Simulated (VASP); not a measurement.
# TiAl3 (P1) in VASP: notebook

TiAl3 is run at these levels: PBE; tasks: single point, relaxation of cell and atoms.

Everything below comes from runs of VASP 6.6.1. Logs are shortened: lines on timing, memory, paths and dates and some standing lists are left out, and cuts for length are marked.

**1. The cell of the first run**

The typed cell holds 20 atoms: a = 7.493 Å, b = 7.470 Å, c = 7.511 Å, α = 112.19°, β = 108.22°, γ = 107.80°.

**2. Single point, PBE**

INCAR

```
PREC     = Accurate       # precision mode
ENCUT    = 520            # plane-wave cutoff, eV
EDIFF    = 1E-6           # SCF threshold, eV
ISMEAR   = 0              # smearing method
SIGMA    = 0.1            # smearing width, eV
LREAL    = Auto         
LASPH    = True           # aspherical terms in the spheres
NELM     = 80             # most SCF steps
ALGO     = Fast           # electronic algorithm
ISIF     = 2              # what is computed and relaxed
LWAVE    = False          # write WAVECAR
LCHARG   = True           # write CHGCAR
GGA      = PE             # functional
LELF     = True           # ELF
LVHAR    = True         
NBANDS   = 68             # bands
ISYM     = 0
```

KPOINTS

```
Automatic mesh
0
Gamma
  2 2 2
  0.5 0.5 0.5
```

POSCAR

```
TiAl3
1.0
   -5.9025325485     -1.9883002375     -4.1659336310
    1.9471016851     -5.8905909983      4.1600996070
   -1.9716597174      5.9094111250      4.1962298143
Ti Al
5 15
Direct
    0.1941292578      0.4028203581      0.7971860433
    0.8089629233      0.5987477606      0.2052263921
    0.3893035794      0.7906115536      0.5939008262
    0.6082429610      0.2059574991      0.4011763023
    0.0992878445      0.4473145129      0.1451629912
    0.0013654651      1.0018732649      0.0033985085
    0.4021154226      0.3075667379      0.1041508446
    0.2059248763      0.8996231373      0.3000559419
   -0.0002649090      0.4978755377      0.4979827275
    0.5982697927      0.6980055274      0.9006770482
    0.7960933286      0.0994895228      0.7016128034
    0.6967037256      0.6506941735      0.5491281121
    0.4971725427      0.2481396229      0.7466000091
    0.3033584119      0.8528496323      0.9542214975
    0.8974755005      0.0451844286      0.3560282682
    0.5008366528      0.7511712955      0.2509495900
    0.3040026771      0.3512299296      0.4535617071
    0.1051016946      0.9574263980      0.6499984308
    0.6929050816      0.1458372904      0.0419764594
    0.8975561629      0.5474068546      0.8510250541
```

Potentials or basis: VASP PAW PBE potentials, release 64 (Ti_sv, Al).

Launch:

```bash
cat potpaw_PBE.64/Ti_sv/POTCAR potpaw_PBE.64/Al/POTCAR > POTCAR
mpirun -np 1 vasp_std > vasp.out
```

OUTCAR:

```text
PREC = Accurate
   ENCUT = 520
   EDIFF = 1E-6
   ISMEAR = 0
   LREAL = Auto
   LASPH = True
   NELM = 80
   ISIF = 2
   GGA = PE
   ISYM = 0

 ion  position               nearest neighbor table
   1  0.194  0.403  0.797-   9 2.73  10 2.79  11 2.80   7 2.81  20 2.82  14 2.84   5 2.85  15 2.85
                            18 2.85  17 2.87  16 2.90  13 2.91
   2  0.809  0.599  0.205-   9 2.72   8 2.79   7 2.80   5 2.82  10 2.83  19 2.85  20 2.86  15 2.86
                            18 2.87  12 2.89  16 2.92  13 2.93
   3  0.389  0.791  0.594-   9 2.72   8 2.75  10 2.80  17 2.82  11 2.83  18 2.84   5 2.85  12 2.86
                            14 2.88  19 2.88  16 2.89  13 2.90
   4  0.608  0.206  0.401-   9 2.73  11 2.79   7 2.79   8 2.82  15 2.83  12 2.85  20 2.86  19 2.87
                            14 2.88  17 2.88  16 2.89  13 2.90
   5  0.099  0.447  0.145-  20 2.75  16 2.79  17 2.82   2 2.82  19 2.82   7 2.82   6 2.84   1 2.85
                            11 2.85   3 2.85   8 2.86   9 2.89
   6  0.001  0.002  0.003-   8 2.79  11 2.79   7 2.81  10 2.81   5 2.84  14 2.87  19 2.88  17 2.88
                            20 2.89  12 2.91  15 2.92  18 2.92
   7  0.402  0.308  0.104-   4 2.79   2 2.80   6 2.81   1 2.81  16 2.82   5 2.82  12 2.84  17 2.87
                            19 2.87  18 2.90  14 2.90  13 2.90
   8  0.206  0.900  0.300-   3 2.75   6 2.79   2 2.79   4 2.82  16 2.82  14 2.84  13 2.85   5 2.86
                            18 2.87  17 2.87  20 2.89  15 2.92
   9  1.000  0.498  0.498-   2 2.72   3 2.72   4 2.73   1 2.73  17 2.87  15 2.89   5 2.89  12 2.90
                            20 2.91  19 2.92  14 2.92  18 2.92
  10  0.598  0.698  0.901-   1 2.79   3 2.80   6 2.81   2 2.83  14 2.85  17 2.86  13 2.86  20 2.86
                            16 2.86  19 2.87  12 2.88  15 2.90
  11  0.796  0.099  0.702-   4 2.79   6 2.79   1 2.80  19 2.83   3 2.83  13 2.84  15 2.85  20 2.85
                             5 2.85  12 2.85  16 2.88  18 2.90
  12  0.697  0.651  0.549-  17 2.76  16 2.76  20 2.81   7 2.84   4 2.85  18 2.85  11 2.85   3 2.86
                            10 2.88   2 2.89   9 2.90   6 2.91
  13  0.497  0.248  0.747-  18 2.73  17 2.74  19 2.75  20 2.78  11 2.84   8 2.85  10 2.86   7 2.90
                             4 2.90   3 2.90   1 2.91   2 2.93
  14  0.303  0.853  0.954-  19 2.75  16 2.76  18 2.82  20 2.83   8 2.84   1 2.84  10 2.85   6 2.87
                             3 2.88   4 2.88   7 2.90   9 2.92
  15  0.897  0.045  0.356-  18 2.70  16 2.74   4 2.83  11 2.85  17 2.85   1 2.85   2 2.86  19 2.87
                             9 2.89  10 2.90   8 2.92   6 2.92
  16  0.501  0.751  0.251-  15 2.74  12 2.76  14 2.76   5 2.79   8 2.82   7 2.82  10 2.86  11 2.88
                             4 2.89   3 2.89   1 2.90   2 2.92
  17  0.304  0.351  0.454-  13 2.74  12 2.76   5 2.82   3 2.82  15 2.85  10 2.86   9 2.87   7 2.87
                             1 2.87   8 2.87   4 2.88   6 2.88
  18  0.105  0.957  0.650-  15 2.70  13 2.73  14 2.82   3 2.84   1 2.85  12 2.85   2 2.87   8 2.87
                             7 2.90  11 2.90   9 2.92   6 2.92
  19  0.693  0.146  0.042-  14 2.75  13 2.75   5 2.82  11 2.83   2 2.85   4 2.87  10 2.87   7 2.87
                            15 2.87   6 2.88   3 2.88   9 2.92
  20  0.898  0.547  0.851-   5 2.75  13 2.78  12 2.81   1 2.82  14 2.83  11 2.85   4 2.86   2 2.86
                            10 2.86   6 2.89   8 2.89   9 2.91

IMPORTANT INFORMATION: All symmetrisations will be switched off!
NOSYMM: (Re-)initialisation of all symmetry stuff for point group C_1.

----------------------------------------------------------------------------------------

                                     Primitive cell

  volume of cell :     324.0107

  direct lattice vectors                    reciprocal lattice vectors
    -5.902532548 -1.988300238 -4.165933631    -0.152161661 -0.050531618 -0.000333374
     1.947101685 -5.890590998  4.160099607    -0.050229353 -0.101793498  0.119751410
    -1.971659717  5.909411125  4.196229814    -0.101266206  0.050750253  0.119257861

  length of vectors
     7.493212351  7.469718604  7.511120192     0.160333174  0.165000922  0.164477567

  position of ions in fractional coordinates (direct lattice)
     0.194129258  0.402820358  0.797186043
     0.808962923  0.598747761  0.205226392
     0.389303579  0.790611554  0.593900826
     0.608242961  0.205957499  0.401176302
     0.099287844  0.447314513  0.145162991
     0.001365465  0.001873265  0.003398508
[... 12 lines left out ...]
     0.692905082  0.145837290  0.041976459
     0.897556163  0.547406855  0.851025054

  ion indices of the primitive-cell ions
   primitive index   ion index
                 1           1
                 2           2
                 3           3
                 4           4
                 5           5
                 6           6
[... 12 lines left out ...]
                19          19
                20          20

----------------------------------------------------------------------------------------

 KPOINTS: Automatic mesh

Automatic generation of k-mesh.
 Grid dimensions read from file:
 generate k-points for:    2    2    2

 Generating k-lattice:

  Cartesian coordinates                     Fractional coordinates (reciprocal lattice)
    -0.076080831 -0.025265809 -0.000166687     0.500000000  0.000000000 -0.000000000
    -0.025114676 -0.050896749  0.059875705    -0.000000000  0.500000000  0.000000000
    -0.050633103  0.025375126  0.059628931     0.000000000 -0.000000000  0.500000000

  Length of vectors
     0.080166587  0.082500461  0.082238783

  Shift w.r.t. Gamma in fractional coordinates (k-lattice)
     0.500000000  0.500000000  0.500000000

 Subroutine IBZKPT returns following result:
 ===========================================

 Found      4 irreducible k-points:

 Following reciprocal coordinates:
            Coordinates               Weight
  0.250000  0.250000  0.250000      2.000000
 -0.250000  0.250000  0.250000      2.000000
  0.250000 -0.250000  0.250000      2.000000
 -0.250000 -0.250000  0.250000      2.000000
   k-points           NKPTS =      4   k-points in BZ     NKDIM =      4   number of bands    NBANDS=     68
   number of dos      NEDOS =    301   number of ions     NIONS =     20
   total plane-waves  NPLWV = 175616
   dimension x,y,z NGX =    56 NGY =   56 NGZ =   56
   dimension x,y,z NGXF=   112 NGYF=  112 NGZF=  112
   ions per type =               5  15
   NGX,Y,Z   is equivalent  to a cutoff of  12.42, 12.46, 12.39 a.u.
   NGXF,Y,Z  is equivalent  to a cutoff of  24.85, 24.93, 24.79 a.u.
 SYSTEM =  unknown system
   PREC   = accura    normal or accurate (medium, high low for compatibility)
   ISTART =      0    job   : 0-new  1-cont  2-samecut
   ICHARG =      2    charge: 1-file 2-atom 10-const
   ISPIN  =      1    spin polarized calculation?
   LNONCOLLINEAR =      F non collinear calculations
   LSORBIT =      F    spin-orbit coupling
   LASPH  =      T    aspherical Exc in radial PAW
   ENCUT  =  520.0 eV  38.22 Ry    6.18 a.u.  13.93 13.89 13.97*2*pi/ulx,y,z
   NELM   =     80;   NELMIN=  2; NELMDL= -5     # of ELM steps
   EDIFF  = 0.1E-05   stopping-criterion for ELM
   LREAL  =      T    real-space projection
   EDIFFG = 0.1E-04   stopping-criterion for IOM
   NSW    =      0    number of steps for IOM
   IBRION =     -1    ionic relax: 0-MD 1-quasi-New 2-CG
   NFREE  =      0    steps in history (QN), initial steepest desc. (CG)
   ISIF   =      2    stress and relaxation
   ISYM   =      0    0-nonsym 1-usesym 2-fastsym
   POTIM  = 0.5000    time-step for ionic-motion
   TEBEG  =    0.0;   TEEND  =   0.0 temperature during run
   PSTRESS=    0.0 pullay stress
   NELECT =     105.0000    total number of electrons
   NUPDOWN=      -1.0000    fix difference up-down
   EMIN   =  10.00;   EMAX   =-10.00  energy-range for DOS
   EFERMI =   0.00;   METHOD = LEGACY
   ISMEAR =     0;   SIGMA  =   0.10  broadening in eV -4-tet -1-fermi 0-gaus
   EFERMI_NEDOS =   21; number of points for ismear=-14 and -15
   IALGO  =     68    algorithm
   IMIX   =      4    mixing-type and parameters
     AMIX     =   0.40;   BMIX     =  1.00
     AMIX_MAG =   1.60;   BMIX_MAG =  1.00
  volume/ion in A,a.u.               =      16.20       109.33
  Fermi-wavevector in a.u.,A,eV,Ry     =   1.124479  2.124958 17.203937  1.264454
  Thomas-Fermi vector in A             =   2.261151
   LORBIT       =      0    0 simple, 1 ext, 2 COOP (PROOUT), +10 PAW based schemes
   GGA     = PE    functional components
   LHFCALC =     F    Hartree Fock is set to
   AEXX    =    0.0000 exact exchange contribution
   IVDW    =     0    specifies the selected vdW correction
   LEPSILON=     F    determine dielectric tensor
   LRPA    =     F    only Hartree local field effects (RPA)
 non-spin polarized calculation
 RMM-DIIS sequential band-by-band and
 Gauss-broadening in eV      SIGMA  =   0.10
  energy-cutoff  :      520.00
  volume of cell :      324.01
 maximum number of plane-waves:      8742
   NGX = 27   NGY = 27   NGZ = 27

 number of electron     105.0000002 magnetization

 Free energy of the ion-electron system (eV)
  ---------------------------------------------------
  ext. energy  EPLUGINS =         0.00000000
  ---------------------------------------------------
  free energy    TOTEN  =      -101.18245299 eV

  energy without entropy =     -101.12274869  energy(sigma->0) =     -101.15260084

 E-fermi :   8.1433     XC(G=0): -10.6524

 val. band max:        8.1305857678   @ k =  -0.2500  -0.2500   0.2500
 cond. band min:       8.1519896922   @ k =   0.2500  -0.2500   0.2500
 fundamental gap:      0.0214039244
 Fermi energy:         8.1433158810

 k-point     1 :       0.2500    0.2500    0.2500
  band No.  band energies     occupation
      1     -48.5290      2.00000
      2     -48.5007      2.00000
      3     -48.4803      2.00000
      4     -48.4705      2.00000
      5     -48.4599      2.00000
      6     -24.8984      2.00000
[... 56 lines left out ...]
     63       9.7343      0.00000
     64       9.7931      0.00000

 k-point     2 :      -0.2500    0.2500    0.2500
  band No.  band energies     occupation
      1     -48.5290      2.00000
      2     -48.5007      2.00000
      3     -48.4803      2.00000
      4     -48.4705      2.00000
      5     -48.4599      2.00000
      6     -24.8985      2.00000
[... 56 lines left out ...]
     63       9.6415      0.00000
     64       9.7342      0.00000

 k-point     3 :       0.2500   -0.2500    0.2500
  band No.  band energies     occupation
      1     -48.5290      2.00000
      2     -48.5007      2.00000
      3     -48.4802      2.00000
      4     -48.4705      2.00000
      5     -48.4599      2.00000
      6     -24.8984      2.00000
[... 56 lines left out ...]
     63       9.7569      0.00000
     64       9.8432      0.00000

 k-point     4 :      -0.2500   -0.2500    0.2500
  band No.  band energies     occupation
      1     -48.5290      2.00000
      2     -48.5007      2.00000
      3     -48.4802      2.00000
      4     -48.4705      2.00000
      5     -48.4599      2.00000
      6     -24.8984      2.00000
[... 56 lines left out ...]
     63       9.6987      0.00000
     64       9.8213      0.00000
 [bands above 64 left out]

------------------------ aborting loop because EDIFF is reached ----------------------------------------

  FORCE on cell =-STRESS in cart. coord.  units (eV):
  Direction    XX          YY          ZZ          XY          YZ          ZX
  --------------------------------------------------------------------------------------
  -------------------------------------------------------------------------------------
  Total        0.0049256     -0.0390038     -0.1315881      0.0845935     -0.0391538     -0.0326591
  in kB        0.0243564     -0.1928672     -0.6506805      0.4183002     -0.1936086     -0.1614936
  external PRESSURE =      -0.2730638 kB  Pullay stress =       0.0000000 kB

 VOLUME and BASIS-vectors are now :
 -----------------------------------------------------------------------------
  energy-cutoff  :      520.00
  volume of cell :      324.01
      direct lattice vectors                 reciprocal lattice vectors
    -5.902532548 -1.988300238 -4.165933631    -0.152161661 -0.050531618 -0.000333374
     1.947101685 -5.890590998  4.160099607    -0.050229353 -0.101793498  0.119751410
    -1.971659717  5.909411125  4.196229814    -0.101266206  0.050750253  0.119257861

 POSITION                                       TOTAL-FORCE (eV/Angst)
 -----------------------------------------------------------------------------------
     -1.93330      1.95206      4.21222        -0.004111      0.026017      0.024956
     -4.01374     -3.92267     -0.01806         0.008775     -0.006733      0.002555
     -1.92945     -1.92162      4.15935         0.002981     -0.007380     -0.003073
     -3.98014     -0.05187      0.00633         0.026761      0.030181      0.014727
     -0.00129     -1.97453      2.05638        -0.012821     -0.020170     -0.013724
     -0.01111      0.00633      0.01637         0.012373     -0.015892     -0.003100
[... 12 lines left out ...]
     -3.88870     -1.98872     -2.10376        -0.004501     -0.020809      0.002505
     -5.90993      0.01990      2.10920        -0.007788      0.016834     -0.015961
 -----------------------------------------------------------------------------------
    total drift:                                0.002404      0.005054      0.010353

  FREE ENERGIE OF THE ION-ELECTRON SYSTEM (eV)
  ---------------------------------------------------
  free  energy   TOTEN  =      -101.1824529892 eV

  energy  without entropy=     -101.1227486908  energy(sigma->0) =     -101.15260084
```

Run time: 6 min. Hardware: 1 thread of Intel Xeon 6975P-C (Granite Rapids), shared host; peak memory 0.42 GiB.

Results:

```
Free energy            : -101.1825 eV
Pressure               : 0.0 GPa
Largest force          : 0.043 eV/Å
Band gap on the k mesh : zero (an odd number of electrons rules out a gap without spin polarisation)
```

Forces in eV/Å, atoms in the order of the input:
```
Ti  -0.004  0.026  0.025
Ti   0.009 -0.007  0.003
Ti   0.003 -0.007 -0.003
Ti   0.027  0.030  0.015
Ti  -0.013 -0.020 -0.014
Al   0.012 -0.016 -0.003
Al  -0.017 -0.010  0.002
Al  -0.019  0.014 -0.010
Al   0.006 -0.004 -0.001
Al   0.009 -0.004 -0.006
Al   0.005 -0.006  0.017
Al  -0.013 -0.012 -0.005
Al   0.015 -0.004  0.002
Al  -0.006 -0.017  0.000
Al  -0.008  0.002  0.001
Al   0.004  0.027 -0.003
Al   0.002 -0.001  0.003
Al  -0.001  0.013 -0.008
Al  -0.005 -0.021  0.003
Al  -0.008  0.017 -0.016
```

Levels at points of the mesh, in eV from the Fermi level:
| k point | band 49 | band 50 | band 51 | band 52 | band 53 | band 54 | band 55 | band 56 |
| --- | --- | --- | --- | --- | --- | --- | --- | --- |
| (0.25, 0.25, 0.25) | -0.47 | -0.34 | -0.28 | -0.12 | 0.04 | 0.23 | 0.47 | 0.58 |

Caveat: the k points lie up to 0.52 Å⁻¹ apart, too coarse for converged energies and pressures of a metal.

(Part 1 of 2 ends here.)

The gap in the log of VASP goes by the Fermi energy; the results here count the filled bands.